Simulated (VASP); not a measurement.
# ThTe2 (Fm-3m) in VASP: further runs

The runs below take ThTe2 through single point, with PBEsol.

Everything below comes from runs of VASP 6.6.1. Logs are shortened: lines on timing, memory, paths and dates and some standing lists are left out, and cuts for length are marked.

## Step 1: The cell of the first run

Symmetry: Fm-3m, No. 225, cubic system. The conventional cell has a = 8.092 Å, b = 8.092 Å, c = 8.092 Å, α = 90.00°, β = 90.00°, γ = 90.00°. Within 4.6 Å of Th (site symmetry m-3m) lie 8 Te at 3.50 Å. Te (site symmetry -43m) has 4 Th at 3.50 Å and 6 Te at 4.05 Å within 4.6 Å.

## Step 2: Single point, PBEsol

File INCAR:

```
SYSTEM = ThTe2
PREC = Accurate ; ENCUT = 520
EDIFF = 1E-6 ; ISMEAR = 0
SIGMA = 0.05 ; LREAL = .False.
LASPH = .True. ; NELM = 80
ALGO = Normal ; ISIF = 2
LWAVE = .False. ; LCHARG = .False.
GGA = PS ; NBANDS = 19
```

File KPOINTS:

```
regular mesh
0
Gamma
  4 4 4
  0 0 0
```

File POSCAR:

```
ThTe2
1.0
    0.0000000000      4.0458432584      4.0458432584
    4.0458432584      0.0000000000      4.0458432584
    4.0458432584      4.0458432584      0.0000000000
Th Te
1 2
Direct
    0.0000000000      0.0000000000      0.0000000000
    0.2500000000      0.2500000000      0.2500000000
    0.7500000000      0.7500000000      0.7500000000
```

Potentials or basis: VASP PAW PBE potentials, release 64 (Th, Te).

Run with:

```sh
$ cat potpaw_PBE.64/Th/POTCAR potpaw_PBE.64/Te/POTCAR > POTCAR
$ mpirun -np 1 vasp_std > vasp.out
```

OUTCAR:

```text
SYSTEM = ThTe2
   PREC = Accurate
   ENCUT = 520
   EDIFF = 1E-6
   ISMEAR = 0
   LREAL = .False.
   LASPH = .True.
   NELM = 80
   ISIF = 2
   GGA = PS

 ion  position               nearest neighbor table
   1  0.000  0.000  0.000-   3 3.50   3 3.50   3 3.50   2 3.50   3 3.50   2 3.50   2 3.50   2 3.50

   2  0.250  0.250  0.250-   1 3.50   1 3.50   1 3.50   1 3.50
   3  0.750  0.750  0.750-   1 3.50   1 3.50   1 3.50   1 3.50

  LATTYP: Found a face centered cubic cell.
 ALAT       =     8.0916865168

  Lattice vectors:

 A1 = (   0.0000000000,   4.0458432584,   4.0458432584)
 A2 = (   4.0458432584,   0.0000000000,   4.0458432584)
 A3 = (   4.0458432584,   4.0458432584,   0.0000000000)

Analysis of symmetry for initial positions (statically):
=====================================================================
 Subroutine PRICEL returns:
 Original cell was already a primitive cell.

 Routine SETGRP: Setting up the symmetry group for a
 face centered cubic supercell.

 Subroutine GETGRP returns: Found 48 space group operations
 (whereof 48 operations were pure point group operations)
 out of a pool of 48 trial point group operations.

The static configuration has the point symmetry O_h .

Analysis of symmetry for dynamics (positions and initial velocities):
=====================================================================
 Subroutine PRICEL returns:
 Original cell was already a primitive cell.

 Routine SETGRP: Setting up the symmetry group for a
 face centered cubic supercell.

 Subroutine GETGRP returns: Found 48 space group operations
 (whereof 48 operations were pure point group operations)
 out of a pool of 48 trial point group operations.

The dynamic configuration has the point symmetry O_h .

 Subroutine INISYM returns: Found 48 space group operations
 (whereof 48 operations are pure point group operations),
 and found     1 'primitive' translations

----------------------------------------------------------------------------------------

                                     Primitive cell

  volume of cell :     132.4516

  direct lattice vectors                    reciprocal lattice vectors
     0.000000000  4.045843258  4.045843258    -0.123583631  0.123583631  0.123583631
     4.045843258  0.000000000  4.045843258     0.123583631 -0.123583631  0.123583631
     4.045843258  4.045843258  0.000000000     0.123583631  0.123583631 -0.123583631

  length of vectors
     5.721686407  5.721686407  5.721686407     0.214053128  0.214053128  0.214053128

  position of ions in fractional coordinates (direct lattice)
     0.000000000  0.000000000  0.000000000
     0.250000000  0.250000000  0.250000000
     0.750000000  0.750000000  0.750000000

  ion indices of the primitive-cell ions
   primitive index   ion index
                 1           1
                 2           2
                 3           3

----------------------------------------------------------------------------------------

 KPOINTS: regular mesh

Automatic generation of k-mesh.
 Grid dimensions read from file:
 generate k-points for:    4    4    4

 Generating k-lattice:

  Cartesian coordinates                     Fractional coordinates (reciprocal lattice)
    -0.030895908  0.030895908  0.030895908     0.250000000  0.000000000  0.000000000
     0.030895908 -0.030895908  0.030895908     0.000000000  0.250000000  0.000000000
     0.030895908  0.030895908 -0.030895908     0.000000000  0.000000000  0.250000000

  Length of vectors
     0.053513282  0.053513282  0.053513282

  Shift w.r.t. Gamma in fractional coordinates (k-lattice)
     0.000000000  0.000000000  0.000000000

 Subroutine IBZKPT returns following result:
 ===========================================

 Found      8 irreducible k-points:

 Following reciprocal coordinates:
            Coordinates               Weight
  0.000000  0.000000  0.000000      1.000000
  0.250000  0.000000  0.000000      8.000000
  0.500000  0.000000  0.000000      4.000000
  0.250000  0.250000  0.000000      6.000000
  0.500000  0.250000  0.000000     24.000000
 -0.250000  0.250000  0.000000     12.000000
  0.500000  0.500000  0.000000      3.000000
 -0.250000  0.500000  0.250000      6.000000
   k-points           NKPTS =      8   k-points in BZ     NKDIM =      8   number of bands    NBANDS=     19
   number of dos      NEDOS =    301   number of ions     NIONS =      3
   total plane-waves  NPLWV = 110592
   dimension x,y,z NGX =    48 NGY =   48 NGZ =   48
   dimension x,y,z NGXF=    96 NGYF=   96 NGZF=   96
   ions per type =               1   2
   NGX,Y,Z   is equivalent  to a cutoff of  13.95, 13.95, 13.95 a.u.
   NGXF,Y,Z  is equivalent  to a cutoff of  27.89, 27.89, 27.89 a.u.
 SYSTEM =  ThTe2
   PREC   = accura    normal or accurate (medium, high low for compatibility)
   ISTART =      0    job   : 0-new  1-cont  2-samecut
   ICHARG =      2    charge: 1-file 2-atom 10-const
   ISPIN  =      1    spin polarized calculation?
   LNONCOLLINEAR =      F non collinear calculations
   LSORBIT =      F    spin-orbit coupling
   LASPH  =      T    aspherical Exc in radial PAW
   ENCUT  =  520.0 eV  38.22 Ry    6.18 a.u.  10.64 10.64 10.64*2*pi/ulx,y,z
   NELM   =     80;   NELMIN=  2; NELMDL= -5     # of ELM steps
   EDIFF  = 0.1E-05   stopping-criterion for ELM
   LREAL  =      F    real-space projection
   EDIFFG = 0.1E-04   stopping-criterion for IOM
   NSW    =      0    number of steps for IOM
   IBRION =     -1    ionic relax: 0-MD 1-quasi-New 2-CG
   NFREE  =      0    steps in history (QN), initial steepest desc. (CG)
   ISIF   =      2    stress and relaxation
   ISYM   =      2    0-nonsym 1-usesym 2-fastsym
   POTIM  = 0.5000    time-step for ionic-motion
   TEBEG  =    0.0;   TEEND  =   0.0 temperature during run
   PSTRESS=    0.0 pullay stress
   NELECT =      24.0000    total number of electrons
   NUPDOWN=      -1.0000    fix difference up-down
   EMIN   =  10.00;   EMAX   =-10.00  energy-range for DOS
[... 5 lines left out ...]
     AMIX     =   0.40;   BMIX     =  1.00
     AMIX_MAG =   1.60;   BMIX_MAG =  1.00
  volume/ion in A,a.u.               =      44.15       297.94
  Fermi-wavevector in a.u.,A,eV,Ry     =   0.926388  1.750619 11.676445  0.858194
  Thomas-Fermi vector in A             =   2.052345
   LORBIT       =      0    0 simple, 1 ext, 2 COOP (PROOUT), +10 PAW based schemes
   GGA     = PS    functional components
   LHFCALC =     F    Hartree Fock is set to
   AEXX    =    0.0000 exact exchange contribution
   IVDW    =     0    specifies the selected vdW correction
   LEPSILON=     F    determine dielectric tensor
   LRPA    =     F    only Hartree local field effects (RPA)
 non-spin polarized calculation
 Gauss-broadening in eV      SIGMA  =   0.05
  energy-cutoff  :      520.00
  volume of cell :      132.45
 maximum number of plane-waves:      3591
 NGX is ok and might be reduce to    48
   NGX = 21   NGY = 21   NGZ = 21

 number of electron      23.9999999 magnetization

 Free energy of the ion-electron system (eV)
  ---------------------------------------------------
  ext. energy  EPLUGINS =         0.00000000
  ---------------------------------------------------
  free energy    TOTEN  =       -17.39169195 eV

  energy without entropy =      -17.39169195  energy(sigma->0) =      -17.39169195

 E-fermi :   3.7787     XC(G=0):  -8.4454

 val. band max:        3.5208066637   @ k =   0.5000   0.5000   0.0000
 cond. band min:       4.4276305444   @ k =   0.5000   0.5000   0.0000
 fundamental gap:      0.9068238808
 Fermi energy:         3.7786506685

 k-point     1 :       0.0000    0.0000    0.0000
  band No.  band energies     occupation
      1     -37.0322      2.00000
      2     -14.7325      2.00000
      3     -14.7325      2.00000
      4     -14.7325      2.00000
      5      -7.1059      2.00000
      6      -5.7702      2.00000
[... 11 lines left out ...]
     18       5.2544      0.00000
     19       5.5327      0.00000

 k-point     2 :       0.2500    0.0000    0.0000
  band No.  band energies     occupation
      1     -37.0321      2.00000
      2     -14.7543      2.00000
      3     -14.7350      2.00000
      4     -14.7350      2.00000
      5      -6.8599      2.00000
      6      -5.9836      2.00000
[... 11 lines left out ...]
     18       5.1147      0.00000
     19       5.2801      0.00000

 k-point     3 :       0.5000    0.0000    0.0000
  band No.  band energies     occupation
      1     -37.0320      2.00000
      2     -14.7757      2.00000
      3     -14.7375      2.00000
      4     -14.7375      2.00000
      5      -6.5092      2.00000
      6      -6.2645      2.00000
[... 11 lines left out ...]
     18       5.0984      0.00000
     19       5.3164      0.00000

 k-point     4 :       0.2500    0.2500    0.0000
  band No.  band energies     occupation
      1     -37.0321      2.00000
      2     -14.7566      2.00000
      3     -14.7383      2.00000
      4     -14.7383      2.00000
      5      -6.7799      2.00000
      6      -6.0309      2.00000
[... 11 lines left out ...]
     18       5.2458      0.00000
     19       5.2646      0.00000

 k-point     5 :       0.5000    0.2500    0.0000
  band No.  band energies     occupation
      1     -37.0319      2.00000
      2     -14.7701      2.00000
      3     -14.7487      2.00000
      4     -14.7408      2.00000
      5      -6.4569      2.00000
      6      -6.2525      2.00000
[... 11 lines left out ...]
     18       5.1528      0.00000
     19       5.3566      0.00000

 k-point     6 :      -0.2500    0.2500    0.0000
  band No.  band energies     occupation
      1     -37.0320      2.00000
      2     -14.7631      2.00000
      3     -14.7502      2.00000
      4     -14.7375      2.00000
      5      -6.5687      2.00000
      6      -6.1870      2.00000
[... 11 lines left out ...]
     18       5.1199      0.00000
     19       5.2623      0.00000

 k-point     7 :       0.5000    0.5000    0.0000
  band No.  band energies     occupation
      1     -37.0319      2.00000
      2     -14.7800      2.00000
      3     -14.7442      2.00000
      4     -14.7442      2.00000
      5      -6.3928      2.00000
      6      -6.2543      2.00000
[... 11 lines left out ...]
     18       5.1940      0.00000
     19       5.1940      0.00000

 k-point     8 :      -0.2500    0.5000    0.2500
  band No.  band energies     occupation
      1     -37.0319      2.00000
      2     -14.7621      2.00000
      3     -14.7621      2.00000
      4     -14.7442      2.00000
      5      -6.3266      2.00000
      6      -6.3266      2.00000
[... 11 lines left out ...]
     18       5.0996      0.00000
     19       5.2321      0.00000

------------------------ aborting loop because EDIFF is reached ----------------------------------------

  FORCE on cell =-STRESS in cart. coord.  units (eV):
  Direction    XX          YY          ZZ          XY          YZ          ZX
  --------------------------------------------------------------------------------------
  -------------------------------------------------------------------------------------
  Total       -7.6210307     -7.6210307     -7.6210307      0.0000000      0.0000000     -0.0000000
  in kB      -92.1864602    -92.1864602    -92.1864602      0.0000000      0.0000000     -0.0000000
  external PRESSURE =     -92.1864602 kB  Pullay stress =       0.0000000 kB

 VOLUME and BASIS-vectors are now :
 -----------------------------------------------------------------------------
  energy-cutoff  :      520.00
  volume of cell :      132.45
      direct lattice vectors                 reciprocal lattice vectors
     0.000000000  4.045843258  4.045843258    -0.123583631  0.123583631  0.123583631
     4.045843258  0.000000000  4.045843258     0.123583631 -0.123583631  0.123583631
     4.045843258  4.045843258  0.000000000     0.123583631  0.123583631 -0.123583631

 POSITION                                       TOTAL-FORCE (eV/Angst)
 -----------------------------------------------------------------------------------
      0.00000      0.00000      0.00000         0.000000      0.000000      0.000000
      2.02292      2.02292      2.02292         0.000000     -0.000000     -0.000000
      6.06876      6.06876      6.06876        -0.000000      0.000000     -0.000000
 -----------------------------------------------------------------------------------
    total drift:                               -0.000000     -0.000000     -0.000000

  FREE ENERGIE OF THE ION-ELECTRON SYSTEM (eV)
  ---------------------------------------------------
  free  energy   TOTEN  =       -17.3916919461 eV

  energy  without entropy=      -17.3916919461  energy(sigma->0) =      -17.39169195
```

It took 42 s on 1 thread of Intel Xeon Platinum 8559C (Emerald Rapids), shared host; peak memory 0.32 GiB.

What came out:

- Free energy: -17.3917 eV
- Pressure: -9.2 GPa
- Band gap on the k mesh: 0.91 eV

Levels at points of the mesh, in eV from the valence-band top:
| k point | band 10 | band 11 | band 12 | band 13 | band 14 | band 15 |
| --- | --- | --- | --- | --- | --- | --- |
| (0.00, 0.00, 0.00) | -0.34 | -0.34 | -0.34 | 1.22 | 1.22 | 1.57 |
| (0.50, 0.00, 0.00) | -1.56 | -1.28 | -1.28 | 1.37 | 1.48 | 1.48 |
| (0.50, 0.50, 0.00) | -0.72 | -0.72 | 0.00 | 0.91 | 1.35 | 1.47 |

Caveat: the cell stands under tension; the PAW data sets were made with another functional, which shifts forces and pressure a little; spin-orbit coupling is left out, which moves the levels of the heavy elements.

(Part 1 of 2 ends here.)
